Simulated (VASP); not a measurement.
# Mn (I-43m) in VASP: further runs, part 2 of 2

VASP 6.6.1. The steps go on from the part before.

### 3 Single point, BLYP, collinear spin

Input file INCAR:

```
SYSTEM = Mn
AGGAC = 1.0
AGGAX = 1.0
ALDAC = 0.0
ALDAX = 1.0
ALGO = Normal
EDIFF = 1E-6
ENCUT = 520
GGA = B5
ISIF = 2
ISMEAR = -1
ISPIN = 2
LASPH = .True.
LCHARG = .True.
LELF = .True.
LMAXMIX = 4
LORBIT = 11
LREAL = Auto
LUSENCCL = .False.
LVHAR = .True.
LWAVE = .False.
MAGMOM = -2.413 0.548 0.548 -0.153 -0.153 -0.153 -2.413 0.548 0.548 -0.153 -0.153 -0.153 -2.413 0.548 0.548 -0.153 -0.153 -0.153 2.999 -2.413 0.548 0.548 0.548 0.548 0.548 0.548 -0.153 -0.153 -0.153
NBANDS = 212
NELM = 150
PREC = Accurate
SIGMA = 0.05
```

Input file KPOINTS:

```
k-points
0
Gamma
  4 4 4
  0 0 0
```

Input file POSCAR:

```
Mn
1.0
   -4.3698905541      4.3698905541      4.3698905541
    4.3698905541     -4.3698905541      4.3698905541
    4.3698905541      4.3698905541     -4.3698905541
Mn
29
Direct
    0.3614102322      0.0000000000      0.0000000000
    0.6129771483      0.3228136854      1.0000000000
    0.6129771483      1.0000000000      0.3228136854
    0.8041986470      0.6267083775      1.0000000000
    0.8041986470      1.0000000000      0.6267083775
    0.8225097305      0.1958013530      0.1958013530
    0.0000000000      0.3614102322      1.0000000000
    0.3228136854      0.6129771483      0.0000000000
    1.0000000000      0.6129771483      0.3228136854
    0.6267083775      0.8041986470      0.0000000000
    1.0000000000      0.8041986470      0.6267083775
    0.1958013530      0.8225097305      0.1958013530
    1.0000000000      1.0000000000      0.3614102322
    0.0000000000      0.3228136854      0.6129771483
    0.3228136854      0.0000000000      0.6129771483
    1.0000000000      0.6267083775      0.8041986470
    0.6267083775      1.0000000000      0.8041986470
    0.1958013530      0.1958013530      0.8225097305
    1.0000000000      1.0000000000      1.0000000000
    0.6385897678      0.6385897678      0.6385897678
    0.3870228517      0.3870228517      0.7098365370
    0.7098365370      0.3870228517      0.3870228517
    0.3870228517      0.7098365370      0.3870228517
    0.6771863146      0.6771863146      0.2901634630
    0.2901634630      0.6771863146      0.6771863146
    0.6771863146      0.2901634630      0.6771863146
    0.3732916225      0.3732916225      0.1774902695
    0.1774902695      0.3732916225      0.3732916225
    0.3732916225      0.1774902695      0.3732916225
```

Potentials or basis: VASP PAW PBE potentials, release 64 (Mn_pv).

The run is started by

```sh
$ cat potpaw_PBE.64/Mn_pv/POTCAR > POTCAR
$ mpirun -np 1 vasp_std > vasp.out
```

OUTCAR:

```text
SYSTEM = Mn
   EDIFF = 1E-6
   ENCUT = 520
   GGA = B5
   ISIF = 2
   ISMEAR = -1
   ISPIN = 2
   LASPH = .True.
   LORBIT = 11
   LREAL = Auto
   NELM = 150
   PREC = Accurate

 ion  position               nearest neighbor table
   1  0.361  0.000  0.000-   2 2.55   3 2.55  25 2.55  12 2.65  16 2.65  18 2.65  11 2.65  27 2.65
                            29 2.65  19 2.74  22 2.85  15 2.85   8 2.85   6 2.87  10 2.87  17 2.87
   2  0.613  0.323  0.000-   4 2.27   6 2.46  17 2.46   1 2.55  15 2.60   9 2.60  22 2.60  26 2.60
                            24 2.60  21 2.60  18 2.64  27 2.64   7 2.85
   3  0.613  0.000  0.323-   5 2.27   6 2.46  10 2.46   1 2.55   8 2.60  14 2.60  22 2.60  24 2.60
                            26 2.60  23 2.60  12 2.64  29 2.64  13 2.85
   4  0.804  0.627  0.000-  10 2.19   2 2.27  12 2.42  16 2.42  26 2.46   9 2.46  21 2.64  24 2.64
                            20 2.65  13 2.65  19 2.72   7 2.87
   5  0.804  0.000  0.627-  17 2.19   3 2.27  11 2.42  18 2.42  24 2.46  14 2.46  23 2.64  26 2.64
                            20 2.65   7 2.65  19 2.72  13 2.87
   6  0.823  0.196  0.196-  28 2.19  22 2.27  10 2.42  17 2.42   2 2.46   3 2.46  14 2.64   9 2.64
                             7 2.65  13 2.65  19 2.72   1 2.87
   7  0.000  0.361  0.000-   8 2.55   9 2.55  26 2.55   6 2.65  17 2.65  18 2.65   5 2.65  27 2.65
                            28 2.65  19 2.74  23 2.85  14 2.85   2 2.85   4 2.87  16 2.87  12 2.87
   8  0.323  0.613  0.000-  10 2.27  12 2.46  16 2.46   7 2.55  14 2.60   3 2.60  23 2.60  25 2.60
                            24 2.60  21 2.60  18 2.64  27 2.64   1 2.85
   9  0.000  0.613  0.323-  11 2.27   4 2.46  12 2.46   7 2.55   2 2.60  15 2.60  23 2.60  24 2.60
[... 27 lines left out ...]
  23  0.387  0.710  0.387-  12 2.27  27 2.46  28 2.46  20 2.55  24 2.60  25 2.60   8 2.60   9 2.60
                            15 2.60   3 2.60  17 2.64   5 2.64   7 2.85
  24  0.677  0.677  0.290-  27 2.27  11 2.46   5 2.46  13 2.55  23 2.60  22 2.60   9 2.60   3 2.60
                             2 2.60   8 2.60  10 2.64   4 2.64  20 2.85
  25  0.290  0.677  0.677-  28 2.27  10 2.46  17 2.46   1 2.55  23 2.60  21 2.60   8 2.60  15 2.60
                             9 2.60  14 2.60  11 2.64  16 2.64  20 2.85
  26  0.677  0.290  0.677-  29 2.27   4 2.46  16 2.46   7 2.55  22 2.60  21 2.60   2 2.60  14 2.60
                             3 2.60  15 2.60  17 2.64   5 2.64  20 2.85
[... 1885 lines left out ...]
      6     -38.1705      1.00000
[... 1613 lines left out ...]
    199      10.4092      0.00057
    200      10.4650      0.00019
 [bands above 200 left out]

------------------------ aborting loop because EDIFF is reached ----------------------------------------

  FORCE on cell =-STRESS in cart. coord.  units (eV):
  Direction    XX          YY          ZZ          XY          YZ          ZX
  --------------------------------------------------------------------------------------
  -------------------------------------------------------------------------------------
  Total      -11.3826949    -11.3826949    -11.3826949      0.0000000      0.0000000     -0.0000000
  in kB      -54.6366426    -54.6366426    -54.6366426      0.0000000      0.0000000     -0.0000000
  external PRESSURE =     -54.6366426 kB  Pullay stress =       0.0000000 kB

 VOLUME and BASIS-vectors are now :
 -----------------------------------------------------------------------------
  energy-cutoff  :      520.00
  volume of cell :      333.79
      direct lattice vectors                 reciprocal lattice vectors
    -4.369890554  4.369890554  4.369890554     0.000000000  0.114419342  0.114419342
     4.369890554 -4.369890554  4.369890554     0.114419342  0.000000000  0.114419342
     4.369890554  4.369890554 -4.369890554     0.114419342  0.114419342  0.000000000

 POSITION                                       TOTAL-FORCE (eV/Angst)
 -----------------------------------------------------------------------------------
     -1.57932      1.57932      1.57932         0.144236     -0.144236     -0.144236
     -1.26798      1.26798      4.08930        -0.042119      0.042119     -0.299330
     -1.26798      4.08930      1.26798        -0.042119     -0.299330      0.042119
     -0.77561      0.77561      6.25291         0.051201     -0.051201      0.345326
     -0.77561      6.25291      0.77561         0.051201      0.345326     -0.051201
     -1.88302      3.59428      3.59428        -0.345326      0.051201      0.051201
[... 21 lines left out ...]
      2.48687      0.77561      0.77561        -0.345326     -0.051201     -0.051201
      0.77561      2.48687      0.77561        -0.051201     -0.345326     -0.051201
 -----------------------------------------------------------------------------------
    total drift:                               -0.000000     -0.000000     -0.000001

  FREE ENERGIE OF THE ION-ELECTRON SYSTEM (eV)
  ---------------------------------------------------
  free  energy   TOTEN  =      -226.8463998035 eV

  energy  without entropy=     -226.5283513736  energy(sigma->0) =     -226.68737559

 total charge

# of ion       s       p       d       tot
------------------------------------------
    1        0.353   6.305   5.082  11.740
    2        0.400   6.364   5.155  11.920
    3        0.400   6.364   5.155  11.920
    4        0.426   6.394   5.209  12.030
    5        0.426   6.394   5.209  12.030
    6        0.426   6.394   5.209  12.030
[... 21 lines left out ...]
   28        0.426   6.394   5.209  12.030
   29        0.426   6.394   5.209  12.030
--------------------------------------------------
tot         11.676 184.606 149.754 346.036

 magnetization (x)

# of ion       s       p       d       tot
------------------------------------------
    1        0.000   0.000   0.000   0.000
    2        0.000   0.000   0.000   0.000
    3        0.000   0.000   0.000   0.000
    4       -0.000  -0.000  -0.000  -0.000
    5       -0.000  -0.000  -0.000  -0.000
    6       -0.000  -0.000  -0.000  -0.000
[... 21 lines left out ...]
   28       -0.000  -0.000  -0.000  -0.000
   29       -0.000  -0.000  -0.000  -0.000
--------------------------------------------------
tot          0.000   0.000   0.001   0.001
```

OSZICAR:

```text
N       E                     dE             d eps       ncg     rms          rms(c)
DAV:   1     0.586356882652E+04    0.58636E+04   -0.20717E+05  6912   0.250E+03
DAV:   2     0.364535204126E+03   -0.54990E+04   -0.54344E+04  6784   0.772E+02
[... 22 lines left out ...]
DAV:  25    -0.226846485130E+03    0.10513E-02   -0.92345E-03 10352   0.370E-01    0.196E-01
DAV:  26    -0.226846341994E+03    0.14314E-03   -0.38334E-03 10792   0.215E-01    0.524E-02
DAV:  27    -0.226846388380E+03   -0.46386E-04   -0.75446E-04  9952   0.880E-02    0.250E-02
DAV:  28    -0.226846397158E+03   -0.87778E-05   -0.13191E-04  9392   0.384E-02    0.181E-02
DAV:  29    -0.226846399016E+03   -0.18583E-05   -0.36733E-05  9272   0.301E-02    0.796E-03
DAV:  30    -0.226846399803E+03   -0.78702E-06   -0.37132E-06  6128   0.910E-03
   1 F= -.22684640E+03 E0= -.22668738E+03  d E =-.318048E+00  mag=    -0.0014
```

It took 15 min on 1 × NVIDIA H100 80GB with 1 thread of AMD EPYC 7R13 (Zen 3), shared host; peak memory 1.9 GiB.

Results:

```yaml
Free_energy: -226.8464 eV
Pressure: -5.5 GPa
Largest_force: 0.353 eV/Å
Net_moment: 0.00 μB per cell
Valence_electrons_inside_the_program's_atomic_spheres: Mn 11.74, 11.92, 12.03, 11.68 (each value once)
```

Forces in eV/Å, atoms in the order of the input:
```
Mn   0.144 -0.144 -0.144
Mn  -0.042  0.042 -0.299
Mn  -0.042 -0.299  0.042
Mn   0.051 -0.051  0.345
Mn   0.051  0.345 -0.051
Mn  -0.345  0.051  0.051
Mn  -0.144  0.144 -0.144
Mn   0.042 -0.042 -0.299
Mn  -0.299 -0.042  0.042
Mn  -0.051  0.051  0.345
Mn   0.345  0.051 -0.051
Mn   0.051 -0.345  0.051
Mn  -0.144 -0.144  0.144
Mn  -0.299  0.042 -0.042
Mn   0.042 -0.299 -0.042
Mn   0.345 -0.051  0.051
Mn  -0.051  0.345  0.051
Mn   0.051  0.051 -0.345
Mn   0.000  0.000  0.000
Mn   0.144  0.144  0.144
Mn  -0.042 -0.042  0.299
Mn   0.299 -0.042 -0.042
Mn  -0.042  0.299 -0.042
Mn   0.042  0.042  0.299
Mn   0.299  0.042  0.042
Mn   0.042  0.299  0.042
Mn  -0.051 -0.051 -0.345
Mn  -0.345 -0.051 -0.051
Mn  -0.051 -0.345 -0.051
```

Levels at points of the mesh, in eV from the Fermi level:
Spin up:
```csv
k point,band 187,band 188,band 189,band 190,band 191,band 192
"(0.00, 0.00, 0.00)",-0.17,-0.16,-0.16,-0.16,0.04,0.04
"(0.50, 0.00, 0.00)",-0.13,-0.11,0.01,0.14,0.17,0.22
"(0.50, 0.50, 0.50)",-0.09,-0.09,0.00,0.00,0.00,0.21
```
Spin down:
```
           k point  band 187  band 188  band 189  band 190  band 191  band 192
(0.00, 0.00, 0.00)     -0.17     -0.16     -0.16     -0.16      0.04      0.04
(0.50, 0.00, 0.00)     -0.13     -0.11      0.01      0.14      0.17      0.22
(0.50, 0.50, 0.50)     -0.09     -0.09      0.00      0.00      0.00      0.21
```

Caveat: the cell stands under tension; the moments typed at the start vanished in this run; the PAW data sets were made with another functional, which shifts forces and pressure a little.
